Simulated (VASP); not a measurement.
# Pd (Fd-3m) in VASP: further runs, part 2 of 2

VASP 6.6.1.

## 3. Single point, PBEsol

INCAR reads:

```
  PREC = Accurate
  ENCUT = 500
  EDIFF = 1E-6
  ISMEAR = -1
  SIGMA = 0.1
  LREAL = F
  LASPH = T
  NELM = 120
  ALGO = Normal
  ISIF = 2
  LWAVE = F
  LCHARG = T
  GGA = PS
  LELF = T
  LVHAR = T
  NBANDS = 17
  GGA_COMPAT = F
```

KPOINTS reads:

```
regular mesh
0
Gamma
  16 16 16
```

POSCAR reads:

```
Pd
1.0
    0.0000000000      2.8442650630      2.8442650630
    2.8442650630      0.0000000000      2.8442650630
    2.8442650630      2.8442650630      0.0000000000
Pd
2
Direct
    0.1250000000      0.1250000000      0.1250000000
    0.8750000000      0.8750000000      0.8750000000
```

Potentials or basis: VASP PAW PBE potentials, release 64 (Pd).

Launch:

```sh
> cat potpaw_PBE.64/Pd/POTCAR > POTCAR
> mpirun -np 1 vasp_std > vasp.out
```

OUTCAR:

```text
PREC = Accurate
   ENCUT = 500
   EDIFF = 1E-6
   ISMEAR = -1
   LREAL = F
   LASPH = T
   NELM = 120
   ISIF = 2
   GGA = PS

 ion  position               nearest neighbor table
   1  0.125  0.125  0.125-   2 2.46   2 2.46   2 2.46   2 2.46
   2  0.875  0.875  0.875-   1 2.46   1 2.46   1 2.46   1 2.46

  LATTYP: Found a face centered cubic cell.
 ALAT       =     5.6885301260

  Lattice vectors:

 A1 = (   0.0000000000,   2.8442650630,   2.8442650630)
 A2 = (   2.8442650630,   0.0000000000,   2.8442650630)
 A3 = (   2.8442650630,   2.8442650630,   0.0000000000)

Analysis of symmetry for initial positions (statically):
=====================================================================
 Subroutine PRICEL returns:
 Original cell was already a primitive cell.

 Routine SETGRP: Setting up the symmetry group for a
 face centered cubic supercell.

 Subroutine GETGRP returns: Found 48 space group operations
 (whereof 12 operations were pure point group operations)
 out of a pool of 48 trial point group operations.

The static configuration has the point symmetry D_3d.
 The point group associated with its full space group is O_h .

Analysis of symmetry for dynamics (positions and initial velocities):
=====================================================================
 Subroutine PRICEL returns:
 Original cell was already a primitive cell.

 Routine SETGRP: Setting up the symmetry group for a
 face centered cubic supercell.

 Subroutine GETGRP returns: Found 48 space group operations
 (whereof 12 operations were pure point group operations)
 out of a pool of 48 trial point group operations.

The dynamic configuration has the point symmetry D_3d.
 The point group associated with its full space group is O_h .

 Subroutine INISYM returns: Found 48 space group operations
 (whereof 12 operations are pure point group operations),
 and found     1 'primitive' translations

[... 109 lines left out ...]
   ISMEAR =    -1;   SIGMA  =   0.10  broadening in eV -4-tet -1-fermi 0-gaus
   EFERMI_NEDOS =   21; number of points for ismear=-14 and -15
   IALGO  =     38    algorithm
   IMIX   =      4    mixing-type and parameters
     AMIX     =   0.40;   BMIX     =  1.00
     AMIX_MAG =   1.60;   BMIX_MAG =  1.00
  volume/ion in A,a.u.               =      23.01       155.28
  Fermi-wavevector in a.u.,A,eV,Ry     =   1.240047  2.343349 20.921899  1.537716
  Thomas-Fermi vector in A             =   2.374504
   LORBIT       =      0    0 simple, 1 ext, 2 COOP (PROOUT), +10 PAW based schemes
   GGA     = PS    functional components
   LHFCALC =     F    Hartree Fock is set to
   AEXX    =    0.0000 exact exchange contribution
   IVDW    =     0    specifies the selected vdW correction
   LEPSILON=     F    determine dielectric tensor
   LRPA    =     F    only Hartree local field effects (RPA)
 non-spin polarized calculation
  energy-cutoff  :      500.00
  volume of cell :       46.02
 maximum number of plane-waves:      1211
 NGX is ok and might be reduce to    30

 number of electron      19.9999996 magnetization

 Free energy of the ion-electron system (eV)
  ---------------------------------------------------
  ext. energy  EPLUGINS =         0.00000000
  ---------------------------------------------------
  free energy    TOTEN  =        -9.33068238 eV

  energy without entropy =       -9.15737749  energy(sigma->0) =       -9.24402993

 E-fermi :   4.3835     XC(G=0): -10.4741

 val. band max:        4.3829800118   @ k =   0.2500   0.1875   0.0625
 cond. band min:       4.3849569481   @ k =  -0.1875   0.1875   0.0000
 fundamental gap:      0.0019769363
 Fermi energy:         4.3835280343

 k-point     1 :       0.0000    0.0000    0.0000
  band No.  band energies     occupation
      1      -0.4890      2.00000
      2       0.7670      2.00000
      3       0.7670      2.00000
      4       0.9141      2.00000
      5       0.9141      2.00000
      6       0.9141      2.00000
[... 457 lines left out ...]
      4       0.9102      2.00000
      5       1.0079      2.00000
      6       1.1099      2.00000
[... 9 lines left out ...]
     16      16.8555      0.00000
     17      16.9540      0.00000

 [... further k-points ...]

------------------------ aborting loop because EDIFF is reached ----------------------------------------

  FORCE on cell =-STRESS in cart. coord.  units (eV):
  Direction    XX          YY          ZZ          XY          YZ          ZX
  --------------------------------------------------------------------------------------
  -------------------------------------------------------------------------------------
  Total       -0.1157837     -0.1157837     -0.1157837      0.0000000      0.0000000     -0.0000000
  in kB       -4.0310473     -4.0310473     -4.0310473      0.0000000      0.0000000     -0.0000000
  external PRESSURE =      -4.0310473 kB  Pullay stress =       0.0000000 kB

 VOLUME and BASIS-vectors are now :
 -----------------------------------------------------------------------------
  energy-cutoff  :      500.00
  volume of cell :       46.02
      direct lattice vectors                 reciprocal lattice vectors
     0.000000000  2.844265063  2.844265063    -0.175792336  0.175792336  0.175792336
     2.844265063  0.000000000  2.844265063     0.175792336 -0.175792336  0.175792336
     2.844265063  2.844265063  0.000000000     0.175792336  0.175792336 -0.175792336

 POSITION                                       TOTAL-FORCE (eV/Angst)
 -----------------------------------------------------------------------------------
      0.71107      0.71107      0.71107         0.000000     -0.000000     -0.000000
      4.97746      4.97746      4.97746        -0.000000      0.000000      0.000000
 -----------------------------------------------------------------------------------
    total drift:                               -0.000000      0.000000      0.000000

  FREE ENERGIE OF THE ION-ELECTRON SYSTEM (eV)
  ---------------------------------------------------
  free  energy   TOTEN  =        -9.3306823781 eV

  energy  without entropy=       -9.1573774870  energy(sigma->0) =       -9.24402993
```

stdout:

```text
POSCAR found type information on POSCAR Pd
 POSCAR found :  1 types and       2 ions
 scaLAPACK will be used
 -----------------------------------------------------------------------------
|                                                                             |
|                                                                             |
|     You enforced a specific xc type in the INCAR file but a different       |
|     I HOPE YOU KNOW WHAT YOU ARE DOING!                                     |
|                                                                             |
 -----------------------------------------------------------------------------

 LDA part: xc-table for (Slater+PW92), standard interpolation
 POSCAR, INCAR and KPOINTS ok, starting setup
 FFT: planning ... GRIDC
 FFT: planning ... GRID_SOFT
 FFT: planning ... GRID
 WAVECAR not read
 entering main loop
```

Run time: 96 s. Hardware: 1 thread of Intel Xeon 8481C, shared host; peak memory 0.23 GiB.

What came out:

| Quantity | Value |
| --- | --- |
| Free energy | -9.3307 eV |
| Pressure | -0.4 GPa |
| Band gap on the k mesh | zero (bands 10 and 11 overlap by 0.43 eV) |

Caveat: the PAW data sets were made with another functional, which shifts forces and pressure a little.

## 4. Relaxation of cell and atoms, PBEsol

This run uses another cell than the first one, of 19.86 Å³/atom.

INCAR reads:

```
ALGO = Normal
EDIFF = 1E-7
EDIFFG = -0.01
ENCUT = 500
GGA = PS
GGA_COMPAT = False
IBRION = 2
ISIF = 3
ISMEAR = -1
LASPH = True
LCHARG = False
LREAL = False
LWAVE = False
NELM = 120
NELMIN = 4
NSW = 80
PREC = Accurate
SIGMA = 0.1
```

KPOINTS reads:

```
k-points
0
Gamma
  10 10 10
```

POSCAR reads:

```
Pd
1.0
    0.0000000000      2.7082278367      2.7082278367
    2.7082278367      0.0000000000      2.7082278367
    2.7082278367      2.7082278367      0.0000000000
Pd
2
Direct
    0.1250000000      0.1250000000      0.1250000000
    0.8750000000      0.8750000000      0.8750000000
```

Launch:

```sh
> cat potpaw_PBE.64/Pd/POTCAR > POTCAR
> mpirun -np 1 vasp_std > vasp.out
```

It took 58 s on 1 thread of Intel Xeon 8481C, shared host; peak memory 0.17 GiB.

Results (log left out):

```yaml
Free_energy: -9.3319 eV
Relaxed_volume: 22.91 Å³/atom
Relaxed_cell: a = 4.017 Å, b = 4.017 Å, c = 4.017 Å, α = 60.00°, β = 60.00°, γ = 60.00°
Space_group_after_relaxing_to_0.1_Å: Fd-3m (No. 227)
Energy_gained_by_relaxing: 141.5 meV/atom
Ionic_steps: 4
Pressure_after_relaxing: 0.0 GPa
Band_gap_on_the_k_mesh: zero (bands 10 and 11 overlap by 0.38 eV)
```

Step by step:
| step | energy change (eV) | largest force (eV/Å) | pressure (GPa) | volume (Å³) |
| --- | --- | --- | --- | --- |
| 1 | 0.0000 | 0.0000 | 17.23 | 39.73 |
| 2 | -0.0484 | 0.0000 | -8.54 | 53.32 |
| 3 | -0.2829 | 0.0000 | -0.28 | 45.96 |
| 4 | -0.2830 | 0.0000 | -0.05 | 45.83 |

Final structure:
```
CELL_PARAMETERS angstrom
0.00000 2.84033 2.84033
2.84033 0.00000 2.84033
2.84033 2.84033 0.00000
ATOMIC_POSITIONS crystal
Pd 0.12500 0.12500 0.12500
Pd 0.87500 0.87500 0.87500
```

Levels at points of the mesh, in eV from the Fermi level:
```
           k point  band 6  band 7  band 8  band 9  band 10  band 11  band 12  band 13  band 14
(0.00, 0.00, 0.00)   -3.49   -1.46   -1.46   -1.46    -0.17    -0.17    12.00    12.00    12.00
(0.50, 0.00, 0.00)   -3.26   -1.11   -1.11   -0.37    -0.37    -0.24     1.33     8.73     8.73
(0.50, 0.50, 0.00)   -2.07   -1.98   -1.98   -0.18    -0.18     1.94     1.94     4.81     4.81
```

Caveat: the volume moved by over 15 % at a fixed basis, so the end points are rough; the PAW data sets were made with another functional, which shifts forces and pressure a little.

## 5. Overview

| task | cell | k mesh | gap on the mesh (eV) | pressure (GPa) |
| --- | --- | --- | --- | --- |
| single point | a = 4.022 Å, angles 60.0°, 2 atoms | 10 × 10 × 10 | none | -0.4 |
| single point | a = 4.022 Å, angles 60.0°, 2 atoms | 16 × 16 × 16 | none | -0.4 |
| relaxation of cell and atoms | relaxed from a = 3.830 Å, angles 60.0°, 2 atoms | 10 × 10 × 10 | none | 0.0 |

Alike in all rows: level PBEsol; potentials or basis VASP PAW PBE potentials, release 64 (Pd); no spin polarisation; cutoff (eV) 500; smearing fermi-dirac 0.1 eV.

Caveats: the PAW data sets were made with another functional, which shifts forces and pressure a little; the volume moved by over 15 % at a fixed basis, so the end points are rough (at least some runs).

Total energies depend on the potentials used, so only differences within one code and one set of settings carry meaning.
